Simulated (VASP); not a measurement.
# SnSe2 (Cm) in VASP: further runs

Runs on SnSe2. Level: PBE. Tasks: single point.

Everything below comes from runs of VASP 6.6.1. Logs are shortened: lines on timing, memory, paths and dates and some standing lists are left out, and cuts for length are marked.

**1. The cell of the first run**

Symmetry: Cm, No. 8, monoclinic system. The conventional cell has a = 6.601 Å, b = 3.811 Å, c = 6.137 Å, α = 90.00°, β = 90.00°, γ = 90.00°. Sn (site symmetry m) has 6 Se at 2.66 to 2.70 Å within 3.5 Å. Within 3.5 Å of Se (site symmetry m) lie 3 Sn at 2.67 to 2.70 Å. Se (site symmetry m) has 3 Sn at 2.66 to 2.69 Å within 3.5 Å.

**2. Single point, PBE (all Se atoms moved +0.025 Å, as atom 2 along Cartesian [0 1 0])**

INCAR

```
SYSTEM = SnSe2
ALGO = Normal ; EDIFF = 1E-6
ENCUT = 500 ; GGA = PE
GGA_COMPAT = .FALSE. ; ISIF = 2
ISMEAR = 0 ; LASPH = .TRUE.
LCHARG = .TRUE. ; LELF = .TRUE.
LREAL = .FALSE. ; LVHAR = .TRUE.
LWAVE = .FALSE. ; NBANDS = 20
NELM = 120 ; PREC = Accurate
SIGMA = 0.05
```

KPOINTS

```
k-points
0
G
  12 12 6
  0 0 0
```

POSCAR

```
SnSe2
1.0
    3.8109987816      0.0000000000      0.0000000000
   -1.9054993908      3.3004217586      0.0000000000
    0.0000000000      0.0000000000      6.1370000000
Sn Se
1 2
Direct
    0.0000000000      0.0000000000      0.0000000000
    0.3371207281      0.6742414561      0.2500000000
    0.6704540614      0.3409081228      0.7500000000
```

Potentials or basis: VASP PAW PBE potentials, release 64 (Sn_d, Se).

Started as:

```console
> cat potpaw_PBE.64/Sn_d/POTCAR potpaw_PBE.64/Se/POTCAR > POTCAR
> mpirun -np 1 vasp_std > vasp.out
```

OUTCAR:

```text
SYSTEM = SnSe2
   EDIFF = 1E-6
   ENCUT = 500
   GGA = PE
   ISIF = 2
   ISMEAR = 0
   LASPH = .TRUE.
   LREAL = .FALSE.
   NELM = 120
   PREC = Accurate

 ion  position               nearest neighbor table
   1  0.000  0.000  0.000-   3 2.66   2 2.67   2 2.67   3 2.69   3 2.69   2 2.70
   2  0.337  0.674  0.250-   1 2.67   1 2.67   1 2.70
   3  0.670  0.341  0.750-   1 2.66   1 2.69   1 2.69

  LATTYP: Found a hexagonal cell.
 ALAT       =     3.8109987816
 C/A-ratio  =     1.6103390087

  Lattice vectors:

 A1 = (   3.8109987816,   0.0000000000,   0.0000000000)
 A2 = (  -1.9054993908,   3.3004217586,   0.0000000000)
 A3 = (   0.0000000000,   0.0000000000,   6.1370000000)

Analysis of symmetry for initial positions (statically):
=====================================================================
 Subroutine PRICEL returns:
 Original cell was already a primitive cell.

 Routine SETGRP: Setting up the symmetry group for a
 hexagonal supercell.

 Subroutine GETGRP returns: Found  2 space group operations
 (whereof  2 operations were pure point group operations)
 out of a pool of 24 trial point group operations.

The static configuration has the point symmetry C_1h.

Analysis of symmetry for dynamics (positions and initial velocities):
=====================================================================
 Subroutine PRICEL returns:
 Original cell was already a primitive cell.

 Routine SETGRP: Setting up the symmetry group for a
 hexagonal supercell.

 Subroutine GETGRP returns: Found  2 space group operations
 (whereof  2 operations were pure point group operations)
 out of a pool of 24 trial point group operations.

The dynamic configuration has the point symmetry C_1h.

 Subroutine INISYM returns: Found  2 space group operations
 (whereof  2 operations are pure point group operations),
 and found     1 'primitive' translations

----------------------------------------------------------------------------------------

                                     Primitive cell

  volume of cell :      77.1906

  direct lattice vectors                    reciprocal lattice vectors
     3.810998782  0.000000000  0.000000000     0.262398405  0.151495789  0.000000000
    -1.905499391  3.300421759  0.000000000     0.000000000  0.302991579  0.000000000
     0.000000000  0.000000000  6.137000000     0.000000000  0.000000000  0.162946065

  length of vectors
     3.810998782  3.810998782  6.137000000     0.302991579  0.302991579  0.162946065

  position of ions in fractional coordinates (direct lattice)
     0.000000000  0.000000000  0.000000000
     0.337120728  0.674241456  0.250000000
     0.670454061  0.340908123  0.750000000

  ion indices of the primitive-cell ions
   primitive index   ion index
                 1           1
                 2           2
                 3           3

----------------------------------------------------------------------------------------

 KPOINTS: k-points

Automatic generation of k-mesh.
 Grid dimensions read from file:
 generate k-points for:   12   12    6

 Generating k-lattice:

  Cartesian coordinates                     Fractional coordinates (reciprocal lattice)
     0.021866534  0.012624649  0.000000000     0.083333333 -0.000000000  0.000000000
     0.000000000  0.025249298  0.000000000     0.000000000  0.083333333  0.000000000
     0.000000000  0.000000000  0.027157677     0.000000000  0.000000000  0.166666667

  Length of vectors
     0.025249298  0.025249298  0.027157677

  Shift w.r.t. Gamma in fractional coordinates (k-lattice)
     0.000000000  0.000000000  0.000000000

 Subroutine IBZKPT returns following result:
 ===========================================

 Found    242 irreducible k-points:

 Following reciprocal coordinates:
            Coordinates               Weight
  0.000000  0.000000  0.000000      1.000000
  0.083333  0.000000  0.000000      4.000000
  0.000000  0.083333  0.000000      2.000000
  0.166667  0.000000  0.000000      4.000000
  0.000000  0.166667  0.000000      2.000000
  0.250000 -0.000000  0.000000      4.000000
[... 16 lines left out ...]
 -0.083333  0.416667  0.000000      4.000000
 -0.416667  0.333333  0.000000      4.000000
 [... further k-points ...]
   k-points           NKPTS =    242   k-points in BZ     NKDIM =    242   number of bands    NBANDS=     20
   number of dos      NEDOS =    301   number of ions     NIONS =      3
   total plane-waves  NPLWV =  37632
   dimension x,y,z NGX =    28 NGY =   28 NGZ =   48
   dimension x,y,z NGXF=    56 NGYF=   56 NGZF=   96
   ions per type =               1   2
   NGX,Y,Z   is equivalent  to a cutoff of  12.21, 12.21, 13.00 a.u.
   NGXF,Y,Z  is equivalent  to a cutoff of  24.43, 24.43, 26.01 a.u.
 SYSTEM =  SnSe2
   PREC   = accura    normal or accurate (medium, high low for compatibility)
   ISTART =      0    job   : 0-new  1-cont  2-samecut
   ICHARG =      2    charge: 1-file 2-atom 10-const
   ISPIN  =      1    spin polarized calculation?
   LNONCOLLINEAR =      F non collinear calculations
   LSORBIT =      F    spin-orbit coupling
   LASPH  =      T    aspherical Exc in radial PAW
   ENCUT  =  500.0 eV  36.75 Ry    6.06 a.u.   6.95  6.95 11.19*2*pi/ulx,y,z
   NELM   =    120;   NELMIN=  2; NELMDL= -5     # of ELM steps
   EDIFF  = 0.1E-05   stopping-criterion for ELM
   LREAL  =      F    real-space projection
   EDIFFG = 0.1E-04   stopping-criterion for IOM
   NSW    =      0    number of steps for IOM
   IBRION =     -1    ionic relax: 0-MD 1-quasi-New 2-CG
   NFREE  =      0    steps in history (QN), initial steepest desc. (CG)
   ISIF   =      2    stress and relaxation
   ISYM   =      2    0-nonsym 1-usesym 2-fastsym
   POTIM  = 0.5000    time-step for ionic-motion
   TEBEG  =    0.0;   TEEND  =   0.0 temperature during run
   PSTRESS=    0.0 pullay stress
   NELECT =      26.0000    total number of electrons
   NUPDOWN=      -1.0000    fix difference up-down
   EMIN   =  10.00;   EMAX   =-10.00  energy-range for DOS
   EFERMI =   0.00;   METHOD = LEGACY
   ISMEAR =     0;   SIGMA  =   0.05  broadening in eV -4-tet -1-fermi 0-gaus
   EFERMI_NEDOS =   21; number of points for ismear=-14 and -15
   IALGO  =     38    algorithm
   IMIX   =      4    mixing-type and parameters
     AMIX     =   0.40;   BMIX     =  1.00
     AMIX_MAG =   1.60;   BMIX_MAG =  1.00
  volume/ion in A,a.u.               =      25.73       173.64
  Fermi-wavevector in a.u.,A,eV,Ry     =   1.139054  2.152501 17.652812  1.297445
  Thomas-Fermi vector in A             =   2.275758
   LORBIT       =      0    0 simple, 1 ext, 2 COOP (PROOUT), +10 PAW based schemes
   GGA     = PE    functional components
   LHFCALC =     F    Hartree Fock is set to
   AEXX    =    0.0000 exact exchange contribution
   IVDW    =     0    specifies the selected vdW correction
   LEPSILON=     F    determine dielectric tensor
   LRPA    =     F    only Hartree local field effects (RPA)
 non-spin polarized calculation
 Gauss-broadening in eV      SIGMA  =   0.05
  energy-cutoff  :      500.00
  volume of cell :       77.19
 maximum number of plane-waves:      1977
   NGX = 13   NGY = 13   NGZ = 23

 number of electron      26.0000005 magnetization

 Free energy of the ion-electron system (eV)
  ---------------------------------------------------
  ext. energy  EPLUGINS =         0.00000000
  ---------------------------------------------------
  free energy    TOTEN  =       -11.75584460 eV

  energy without entropy =      -11.75584460  energy(sigma->0) =      -11.75584460

 E-fermi :   4.4260     XC(G=0):  -9.4596

 val. band max:        4.2092304844   @ k =  -0.1667   0.0833   0.0000
 cond. band min:       4.9129789766   @ k =  -0.4167   0.0000   0.3333
 fundamental gap:      0.7037484922
 Fermi energy:         4.4260447014

 k-point     1 :       0.0000    0.0000    0.0000
  band No.  band energies     occupation
      1     -17.0941      2.00000
      2     -17.0939      2.00000
      3     -17.0548      2.00000
      4     -17.0404      2.00000
      5     -17.0403      2.00000
      6      -9.8116      2.00000
[... 12 lines left out ...]
     19      13.1198      0.00000
     20      13.1211      0.00000

 k-point     2 :       0.0833    0.0000    0.0000
  band No.  band energies     occupation
      1     -17.0974      2.00000
      2     -17.0915      2.00000
      3     -17.0528      2.00000
      4     -17.0419      2.00000
      5     -17.0399      2.00000
      6      -9.7418      2.00000
[... 12 lines left out ...]
     19      12.5645      0.00000
     20      13.2091      0.00000

 k-point     3 :       0.0000    0.0833    0.0000
  band No.  band energies     occupation
      1     -17.0976      2.00000
      2     -17.0914      2.00000
      3     -17.0528      2.00000
      4     -17.0420      2.00000
      5     -17.0398      2.00000
      6      -9.7418      2.00000
[... 12 lines left out ...]
     19      12.5656      0.00000
     20      13.2088      0.00000

 k-point     4 :       0.1667    0.0000    0.0000
  band No.  band energies     occupation
      1     -17.1076      2.00000
      2     -17.0854      2.00000
      3     -17.0494      2.00000
      4     -17.0435      2.00000
      5     -17.0379      2.00000
      6      -9.5366      2.00000
[... 12 lines left out ...]
     19      12.4337      0.00000
     20      13.3827      0.00000

 k-point     5 :       0.0000    0.1667    0.0000
  band No.  band energies     occupation
      1     -17.1078      2.00000
      2     -17.0853      2.00000
      3     -17.0495      2.00000
      4     -17.0436      2.00000
      5     -17.0378      2.00000
      6      -9.5366      2.00000
[... 12 lines left out ...]
     19      12.4337      0.00000
     20      13.3839      0.00000
[... 353 lines left out ...]
      6      -8.9671      2.00000
[... 12 lines left out ...]
     19      12.1300      0.00000
     20      14.0431      0.00000

 k-point    22 :       0.3333    0.0833    0.0000
  band No.  band energies     occupation
      1     -17.1422      2.00000
      2     -17.0781      2.00000
      3     -17.0585      2.00000
      4     -17.0271      2.00000
      5     -17.0189      2.00000
      6      -8.5426      2.00000
[... 12 lines left out ...]
     19      13.0457      0.00000
     20      14.2469      0.00000

 k-point    23 :      -0.0833    0.4167    0.0000
  band No.  band energies     occupation
      1     -17.1423      2.00000
      2     -17.0779      2.00000
      3     -17.0586      2.00000
      4     -17.0271      2.00000
      5     -17.0189      2.00000
      6      -8.5430      2.00000
[... 12 lines left out ...]
     19      13.0455      0.00000
     20      14.2475      0.00000

 k-point    24 :      -0.4167    0.3333    0.0000
  band No.  band energies     occupation
      1     -17.1421      2.00000
      2     -17.0781      2.00000
      3     -17.0585      2.00000
      4     -17.0271      2.00000
      5     -17.0189      2.00000
      6      -8.5425      2.00000
[... 12 lines left out ...]
     19      13.0456      0.00000
     20      14.2468      0.00000

 [... further k-points ...]

------------------------ aborting loop because EDIFF is reached ----------------------------------------

  FORCE on cell =-STRESS in cart. coord.  units (eV):
  Direction    XX          YY          ZZ          XY          YZ          ZX
  --------------------------------------------------------------------------------------
  -------------------------------------------------------------------------------------
  Total        2.3686797      2.3758384      3.0249673      0.0000000      0.0099717      0.0000000
  in kB       49.1646036     49.3131912     62.7865897      0.0000000      0.2069741      0.0000000
  external PRESSURE =      53.7547949 kB  Pullay stress =       0.0000000 kB

 VOLUME and BASIS-vectors are now :
 -----------------------------------------------------------------------------
  energy-cutoff  :      500.00
  volume of cell :       77.19
      direct lattice vectors                 reciprocal lattice vectors
     3.810998782  0.000000000  0.000000000     0.262398405  0.151495789  0.000000000
    -1.905499391  3.300421759  0.000000000     0.000000000  0.302991579  0.000000000
     0.000000000  0.000000000  6.137000000     0.000000000  0.000000000  0.162946065

 POSITION                                       TOTAL-FORCE (eV/Angst)
 -----------------------------------------------------------------------------------
      0.00000      0.00000      0.00000        -0.000000      0.165956      0.000149
      0.00000      2.22528      1.53425        -0.000000     -0.079824      0.740122
      1.90550      1.12514      4.60275         0.000000     -0.086132     -0.740271
 -----------------------------------------------------------------------------------
    total drift:                                0.000000      0.000007     -0.000003

  FREE ENERGIE OF THE ION-ELECTRON SYSTEM (eV)
  ---------------------------------------------------
  free  energy   TOTEN  =       -11.7558445998 eV

  energy  without entropy=      -11.7558445998  energy(sigma->0) =      -11.75584460
```

Run time: 5 min. Hardware: 1 thread of Oxide Virtual Turin-like, shared host; peak memory 0.41 GiB.

Results:

* Free energy: -11.7558 eV
* Pressure: 5.4 GPa
* Largest force: 0.745 eV/Å
* Band gap on the k mesh: 0.70 eV (least direct gap 1.09 eV)

Forces on the atoms (eV/Å):
```
Sn   0.000  0.166  0.000
Se   0.000 -0.080  0.740
Se   0.000 -0.086 -0.740
```

Stress tensor (GPa, compression positive):
```
4.92 0.00 0.00
0.00 4.93 0.02
0.00 0.02 6.28
```

Levels at points of the mesh, in eV from the valence-band top:
```tsv
k point	band 11	band 12	band 13	band 14	band 15	band 16
(0.00, 0.00, 0.00)	-0.42	-0.42	-0.05	1.04	2.92	4.61
(0.50, 0.00, 0.00)	-2.70	-1.26	-0.34	1.12	3.75	5.37
(0.00, 0.50, 0.00)	-2.70	-1.26	-0.34	1.12	3.75	5.39
(0.00, 0.00, 0.50)	-0.82	-0.26	-0.26	2.42	2.89	4.33
(0.50, 0.00, 0.50)	-2.03	-0.88	-0.74	0.82	4.21	4.79
(0.00, 0.50, 0.50)	-2.03	-0.88	-0.74	0.82	4.21	4.79
```

Caveat: the cell differs from its parent crystal (all Se atoms moved +0.025 Å, as atom 2 along Cartesian [0 1 0]); the cell stands under pressure; semilocal functionals underestimate gaps, and a narrow one can read as zero; spin-orbit coupling is left out, which moves the levels of the heavy elements; this functional lacks dispersion, which binds layers or chains, so the pressure and a relaxed spacing across them are unreliable.

[end of part 1 of 2]
